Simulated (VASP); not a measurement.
# ZrN (rocksalt type) (Fm-3m) in VASP: a series of runs

The runs below take ZrN (rocksalt type) through single point, with PBE.

Program: VASP 6.6.1. These are calculated values, not measurements. Logs are shortened: lines on timing, memory, paths and dates and some standing lists are left out, and cuts for length are marked.

### Step 1. The cell of the first run

Symmetry: Fm-3m, No. 225, cubic system. Conventional cell: a = 4.219 Å, b = 4.219 Å, c = 4.219 Å, α = 90.00°, β = 90.00°, γ = 90.00°. Within 2.8 Å of Zr (site symmetry m-3m) lie 6 N at 2.11 Å. Within 2.8 Å of N (site symmetry m-3m) lie 6 Zr at 2.11 Å.

### Step 2. Single point, PBE

Contents of INCAR:

```
  PREC = Accurate
  ENCUT = 600
  EDIFF = 1E-6
  ISMEAR = -1
  SIGMA = 0.08
  LREAL = False
  LASPH = True
  NELM = 120
  ALGO = Normal
  ISIF = 2
  LWAVE = False
  LCHARG = False
  GGA = PE
  NBANDS = 16
  GGA_COMPAT = False
```

Contents of KPOINTS:

```
Automatic mesh
0
Gamma
  17 17 17
```

Contents of POSCAR:

```
ZrN
1.0
    0.0000000000      2.1096091322      2.1096091322
    2.1096091322      0.0000000000      2.1096091322
    2.1096091322      2.1096091322      0.0000000000
Zr N
1 1
Direct
    0.0000000000      0.0000000000      0.0000000000
    0.5000000000      0.5000000000      0.5000000000
```

Potentials or basis: VASP PAW PBE potentials, release 64 (Zr_sv, N).

Command:

```console
cat potpaw_PBE.64/Zr_sv/POTCAR potpaw_PBE.64/N/POTCAR > POTCAR
mpirun -np 1 vasp_std > vasp.out
```

OUTCAR:

```text
PREC = Accurate
   ENCUT = 600
   EDIFF = 1E-6
   ISMEAR = -1
   LREAL = False
   LASPH = True
   NELM = 120
   ISIF = 2
   GGA = PE

 ion  position               nearest neighbor table
   1  0.000  0.000  0.000-   2 2.11   2 2.11   2 2.11   2 2.11   2 2.11   2 2.11
   2  0.500  0.500  0.500-   1 2.11   1 2.11   1 2.11   1 2.11   1 2.11   1 2.11

  LATTYP: Found a face centered cubic cell.
 ALAT       =     4.2192182644

  Lattice vectors:

 A1 = (   0.0000000000,   2.1096091322,   2.1096091322)
 A2 = (   2.1096091322,   0.0000000000,   2.1096091322)
 A3 = (   2.1096091322,   2.1096091322,   0.0000000000)

Analysis of symmetry for initial positions (statically):
=====================================================================
 Subroutine PRICEL returns:
 Original cell was already a primitive cell.

 Routine SETGRP: Setting up the symmetry group for a
 face centered cubic supercell.

 Subroutine GETGRP returns: Found 48 space group operations
 (whereof 48 operations were pure point group operations)
 out of a pool of 48 trial point group operations.

The static configuration has the point symmetry O_h .

Analysis of symmetry for dynamics (positions and initial velocities):
=====================================================================
 Subroutine PRICEL returns:
 Original cell was already a primitive cell.

 Routine SETGRP: Setting up the symmetry group for a
 face centered cubic supercell.

 Subroutine GETGRP returns: Found 48 space group operations
 (whereof 48 operations were pure point group operations)
 out of a pool of 48 trial point group operations.

The dynamic configuration has the point symmetry O_h .

 Subroutine INISYM returns: Found 48 space group operations
 (whereof 48 operations are pure point group operations),
 and found     1 'primitive' translations

----------------------------------------------------------------------------------------

                                     Primitive cell

  volume of cell :      18.7774

  direct lattice vectors                    reciprocal lattice vectors
     0.000000000  2.109609132  2.109609132    -0.237010730  0.237010730  0.237010730
     2.109609132  0.000000000  2.109609132     0.237010730 -0.237010730  0.237010730
     2.109609132  2.109609132  0.000000000     0.237010730  0.237010730 -0.237010730

  length of vectors
     2.983437846  2.983437846  2.983437846     0.410514626  0.410514626  0.410514626

  position of ions in fractional coordinates (direct lattice)
     0.000000000  0.000000000  0.000000000
     0.500000000  0.500000000  0.500000000

  ion indices of the primitive-cell ions
   primitive index   ion index
                 1           1
                 2           2

----------------------------------------------------------------------------------------

 KPOINTS: Automatic mesh

Automatic generation of k-mesh.
 Grid dimensions read from file:
 generate k-points for:   17   17   17

 Generating k-lattice:

  Cartesian coordinates                     Fractional coordinates (reciprocal lattice)
    -0.013941808  0.013941808  0.013941808     0.058823529  0.000000000  0.000000000
     0.013941808 -0.013941808  0.013941808     0.000000000  0.058823529  0.000000000
     0.013941808  0.013941808 -0.013941808     0.000000000  0.000000000  0.058823529

  Length of vectors
     0.024147919  0.024147919  0.024147919

  Shift w.r.t. Gamma in fractional coordinates (k-lattice)
     0.000000000  0.000000000  0.000000000

 Subroutine IBZKPT returns following result:
 ===========================================

 Found    165 irreducible k-points:

 Following reciprocal coordinates:
            Coordinates               Weight
  0.000000  0.000000  0.000000      1.000000
  0.058824  0.000000  0.000000      8.000000
  0.117647  0.000000  0.000000      8.000000
  0.176471  0.000000  0.000000      8.000000
  0.235294  0.000000  0.000000      8.000000
  0.294118  0.000000  0.000000      8.000000
[... 16 lines left out ...]
 -0.176471  0.058824  0.000000     24.000000
 -0.117647  0.058824  0.000000     24.000000
 [... further k-points ...]
   k-points           NKPTS =    165   k-points in BZ     NKDIM =    165   number of bands    NBANDS=     16
   number of dos      NEDOS =    301   number of ions     NIONS =      2
   total plane-waves  NPLWV =  13824
   dimension x,y,z NGX =    24 NGY =   24 NGZ =   24
   dimension x,y,z NGXF=    48 NGYF=   48 NGZF=   48
   ions per type =               1   1
   NGX,Y,Z   is equivalent  to a cutoff of  13.37, 13.37, 13.37 a.u.
   NGXF,Y,Z  is equivalent  to a cutoff of  26.75, 26.75, 26.75 a.u.
 SYSTEM =  unknown system
   PREC   = accura    normal or accurate (medium, high low for compatibility)
   ISTART =      0    job   : 0-new  1-cont  2-samecut
   ICHARG =      2    charge: 1-file 2-atom 10-const
   ISPIN  =      1    spin polarized calculation?
   LNONCOLLINEAR =      F non collinear calculations
   LSORBIT =      F    spin-orbit coupling
   LASPH  =      T    aspherical Exc in radial PAW
   ENCUT  =  600.0 eV  44.10 Ry    6.64 a.u.   5.96  5.96  5.96*2*pi/ulx,y,z
   NELM   =    120;   NELMIN=  2; NELMDL= -5     # of ELM steps
   EDIFF  = 0.1E-05   stopping-criterion for ELM
   LREAL  =      F    real-space projection
   EDIFFG = 0.1E-04   stopping-criterion for IOM
   NSW    =      0    number of steps for IOM
   IBRION =     -1    ionic relax: 0-MD 1-quasi-New 2-CG
   NFREE  =      0    steps in history (QN), initial steepest desc. (CG)
   ISIF   =      2    stress and relaxation
   ISYM   =      2    0-nonsym 1-usesym 2-fastsym
   POTIM  = 0.5000    time-step for ionic-motion
   TEBEG  =    0.0;   TEEND  =   0.0 temperature during run
   PSTRESS=    0.0 pullay stress
   NELECT =      17.0000    total number of electrons
   NUPDOWN=      -1.0000    fix difference up-down
   EMIN   =  10.00;   EMAX   =-10.00  energy-range for DOS
   EFERMI =   0.00;   METHOD = LEGACY
   ISMEAR =    -1;   SIGMA  =   0.08  broadening in eV -4-tet -1-fermi 0-gaus
   EFERMI_NEDOS =   21; number of points for ismear=-14 and -15
   IALGO  =     38    algorithm
   IMIX   =      4    mixing-type and parameters
     AMIX     =   0.40;   BMIX     =  1.00
     AMIX_MAG =   1.60;   BMIX_MAG =  1.00
  volume/ion in A,a.u.               =       9.39        63.36
  Fermi-wavevector in a.u.,A,eV,Ry     =   1.583723  2.992802 34.125828  2.508178
  Thomas-Fermi vector in A             =   2.683450
   LORBIT       =      0    0 simple, 1 ext, 2 COOP (PROOUT), +10 PAW based schemes
   GGA     = PE    functional components
   LHFCALC =     F    Hartree Fock is set to
   AEXX    =    0.0000 exact exchange contribution
   IVDW    =     0    specifies the selected vdW correction
   LEPSILON=     F    determine dielectric tensor
   LRPA    =     F    only Hartree local field effects (RPA)
 non-spin polarized calculation
  energy-cutoff  :      600.00
  volume of cell :       18.78
 maximum number of plane-waves:       638
   NGX = 11   NGY = 11   NGZ = 11

 number of electron      17.0000000 magnetization

 Free energy of the ion-electron system (eV)
  ---------------------------------------------------
  ext. energy  EPLUGINS =         0.00000000
  ---------------------------------------------------
  free energy    TOTEN  =       -18.85554828 eV

  energy without entropy =      -18.84478999  energy(sigma->0) =      -18.85016914

 E-fermi :  15.4740     XC(G=0): -13.8642

 val. band max:       15.4490624406   @ k =  -0.1765   0.2941   0.1176
 cond. band min:      15.5424881194   @ k =  -0.3529   0.3529   0.0588
 fundamental gap:      0.0934256788
 Fermi energy:        15.4739717391

 k-point     1 :       0.0000    0.0000    0.0000
  band No.  band energies     occupation
      1     -33.5818      2.00000
      2     -10.7600      2.00000
      3     -10.7600      2.00000
      4     -10.7600      2.00000
      5      -1.7076      2.00000
      6      12.4939      2.00000
[... 8 lines left out ...]
     15      24.9155      0.00000
     16      43.1641      0.00000

 k-point     2 :       0.0588    0.0000    0.0000
  band No.  band energies     occupation
      1     -33.5684      2.00000
      2     -10.8750      2.00000
      3     -10.7663      2.00000
      4     -10.7663      2.00000
      5      -1.5737      2.00000
      6      12.1370      2.00000
[... 8 lines left out ...]
     15      25.2456      0.00000
     16      41.8557      0.00000

 k-point     3 :       0.1176    0.0000    0.0000
  band No.  band energies     occupation
      1     -33.5297      2.00000
      2     -11.1894      2.00000
      3     -10.7841      2.00000
      4     -10.7841      2.00000
      5      -1.2031      2.00000
      6      11.3116      2.00000
[... 8 lines left out ...]
     15      26.1732      0.00000
     16      39.9291      0.00000

 k-point     4 :       0.1765    0.0000    0.0000
  band No.  band energies     occupation
      1     -33.4705      2.00000
      2     -11.6312      2.00000
      3     -10.8109      2.00000
      4     -10.8109      2.00000
      5      -0.6693      2.00000
      6      10.3189      2.00000
[... 8 lines left out ...]
     15      27.5292      0.00000
     16      38.1501      0.00000

 k-point     5 :       0.2353    0.0000    0.0000
  band No.  band energies     occupation
      1     -33.3979      2.00000
      2     -12.1209      2.00000
      3     -10.8428      2.00000
      4     -10.8428      2.00000
      5      -0.0535      2.00000
      6       9.3127      2.00000
[... 8 lines left out ...]
     15      29.0557      0.00000
     16      36.4874      0.00000

 k-point     6 :       0.2941    0.0000    0.0000
  band No.  band energies     occupation
      1     -33.3215      2.00000
      2     -12.5898      2.00000
      3     -10.8752      2.00000
      4     -10.8752      2.00000
      5       0.5733      2.00000
      6       8.3759      2.00000
[... 8 lines left out ...]
     15      30.4119      0.00000
     16      34.3025      0.00000

 k-point     7 :       0.3529    0.0000    0.0000
  band No.  band energies     occupation
      1     -33.2517      2.00000
      2     -12.9855      2.00000
      3     -10.9041      2.00000
      4     -10.9041      2.00000
      5       1.1500      2.00000
      6       7.5673      2.00000
[... 8 lines left out ...]
     15      31.4245      0.00000
     16      32.3202      0.00000

 k-point     8 :       0.4118    0.0000    0.0000
  band No.  band energies     occupation
      1     -33.1983      2.00000
      2     -13.2701      2.00000
      3     -10.9255      2.00000
      4     -10.9255      2.00000
      5       1.6123      2.00000
      6       6.9494      2.00000
[... 8 lines left out ...]
     15      30.6995      0.00000
     16      30.6995      0.00000

 k-point     9 :       0.4706    0.0000    0.0000
  band No.  band energies     occupation
      1     -33.1695      2.00000
      2     -13.4187      2.00000
      3     -10.9370      2.00000
      4     -10.9370      2.00000
      5       1.8801      2.00000
      6       6.6031      2.00000
[... 8 lines left out ...]
     15      29.6936      0.00000
     16      29.6936      0.00000
[... 172 lines left out ...]
 k-point    19 :      -0.4118    0.0588    0.0000
  band No.  band energies     occupation
      1     -33.1795      2.00000
      2     -13.3052      2.00000
      3     -11.0169      2.00000
      4     -10.9249      2.00000
      5       1.6169      2.00000
      6       6.8820      2.00000
[... 8 lines left out ...]
     15      30.0839      0.00000
     16      30.7477      0.00000

 k-point    20 :      -0.3529    0.0588    0.0000
  band No.  band energies     occupation
      1     -33.2248      2.00000
      2     -13.0702      2.00000
      3     -11.0123      2.00000
      4     -10.8899      2.00000
      5       1.2582      2.00000
      6       7.3440      2.00000
[... 8 lines left out ...]
     15      31.2187      0.00000
     16      31.7357      0.00000

 k-point    21 :      -0.2941    0.0588    0.0000
  band No.  band energies     occupation
      1     -33.2892      2.00000
      2     -12.7183      2.00000
      3     -10.9929      2.00000
      4     -10.8513      2.00000
      5       0.7593      2.00000
      6       8.0121      2.00000
[... 8 lines left out ...]
     15      30.8680      0.00000
     16      32.7647      0.00000

 k-point    22 :      -0.2353    0.0588    0.0000
  band No.  band energies     occupation
      1     -33.3635      2.00000
      2     -12.2832      2.00000
      3     -10.9606      2.00000
      4     -10.8142      2.00000
      5       0.1832      2.00000
      6       8.8265      2.00000
[... 8 lines left out ...]
     15      29.6969      0.00000
     16      34.4710      0.00000

 k-point    23 :      -0.1765    0.0588    0.0000
  band No.  band energies     occupation
      1     -33.4373      2.00000
      2     -11.8125      2.00000
      3     -10.9188      2.00000
      4     -10.7836      2.00000
      5      -0.4095      2.00000
      6       9.7328      2.00000
[... 8 lines left out ...]
     15      28.2378      0.00000
     16      36.3054      0.00000

 k-point    24 :      -0.1176    0.0588    0.0000
  band No.  band energies     occupation
      1     -33.5010      2.00000
      2     -11.3692      2.00000
      3     -10.8709      2.00000
      4     -10.7638      2.00000
      5      -0.9514      2.00000
      6      10.6667      2.00000
[... 8 lines left out ...]
     15      26.8316      0.00000
     16      38.3142      0.00000

 [... further k-points ...]
[... 5 lines left out ...]
  --------------------------------------------------------------------------------------
  -------------------------------------------------------------------------------------
  Total       12.9570091     12.9570091     12.9570091      0.0000000      0.0000000      0.0000000
  in kB     1105.5524747   1105.5524747   1105.5524747      0.0000000      0.0000000      0.0000000
  external PRESSURE =    1105.5524747 kB  Pullay stress =       0.0000000 kB

 VOLUME and BASIS-vectors are now :
 -----------------------------------------------------------------------------
  energy-cutoff  :      600.00
  volume of cell :       18.78
      direct lattice vectors                 reciprocal lattice vectors
     0.000000000  2.109609132  2.109609132    -0.237010730  0.237010730  0.237010730
     2.109609132  0.000000000  2.109609132     0.237010730 -0.237010730  0.237010730
     2.109609132  2.109609132  0.000000000     0.237010730  0.237010730 -0.237010730

 POSITION                                       TOTAL-FORCE (eV/Angst)
 -----------------------------------------------------------------------------------
      0.00000      0.00000      0.00000         0.000000      0.000000      0.000000
      2.10961      2.10961      2.10961         0.000000     -0.000000      0.000000
 -----------------------------------------------------------------------------------
    total drift:                                0.000000     -0.000000     -0.000000

  FREE ENERGIE OF THE ION-ELECTRON SYSTEM (eV)
  ---------------------------------------------------
  free  energy   TOTEN  =       -18.8555482781 eV

  energy  without entropy=      -18.8447899947  energy(sigma->0) =      -18.85016914
```

Run time: 19 s. Hardware: 1 thread of Intel Xeon 6975P-C (Granite Rapids), shared host; peak memory 0.18 GiB.

What came out:

```
Free energy            : -18.8555 eV
Pressure               : 110.6 GPa
Band gap on the k mesh : zero (an odd number of electrons rules out a gap without spin polarisation)
```

Caveat: the cell stands under pressure; an odd number of electrons without spin polarisation forces a metal; a magnetic or distorted state may lie lower.

### Step 3. Single point, PBE (9.46 Å³/atom)

This run uses another cell than the first one, of 9.46 Å³/atom.

Contents of INCAR:

```
SYSTEM = ZrN
PREC = Accurate ; ENCUT = 600
EDIFF = 1E-6 ; ISMEAR = -1
SIGMA = 0.08 ; LREAL = .FALSE.
LASPH = .TRUE. ; NELM = 120
ALGO = Normal ; ISIF = 2
LWAVE = .FALSE. ; LCHARG = .FALSE.
GGA = PE ; NBANDS = 16
GGA_COMPAT = .FALSE.
```

Contents of KPOINTS:

```
regular mesh
0
G
  17 17 17
  0 0 0
```

Contents of POSCAR:

```
ZrN
1.0
    0.0000000000      2.1148096538      2.1148096538
    2.1148096538      0.0000000000      2.1148096538
    2.1148096538      2.1148096538      0.0000000000
Zr N
1 1
Direct
    0.0000000000      0.0000000000      0.0000000000
    0.5000000000      0.5000000000      0.5000000000
```

Potentials or basis: VASP PAW PBE potentials, release 64 (Zr_sv, N).

Command:

```console
cat potpaw_PBE.64/Zr_sv/POTCAR potpaw_PBE.64/N/POTCAR > POTCAR
mpirun -np 1 vasp_std > vasp.out
```

It took 17 s on 1 thread of Intel Xeon 6975P-C (Granite Rapids), shared host; peak memory 0.18 GiB.

The run converged. Its results:

* Free energy: -18.9498 eV
* Pressure: 105.7 GPa
* Band gap on the k mesh: zero (an odd number of electrons rules out a gap without spin polarisation)

Levels at points of the mesh, in eV from the Fermi level:
```csv
k point,band 5,band 6,band 7,band 8,band 9,band 10,band 11,band 12,band 13,band 14
"(0.00, 0.00, 0.00)",-17.16,-2.97,-2.97,-2.97,-0.57,-0.57,-0.57,2.16,2.16,5.50
```

Caveat: the cell stands under pressure; an odd number of electrons without spin polarisation forces a metal; a magnetic or distorted state may lie lower.

[end of part 1 of 2]

The gap in the log of VASP goes by the Fermi energy; the results here count the filled bands.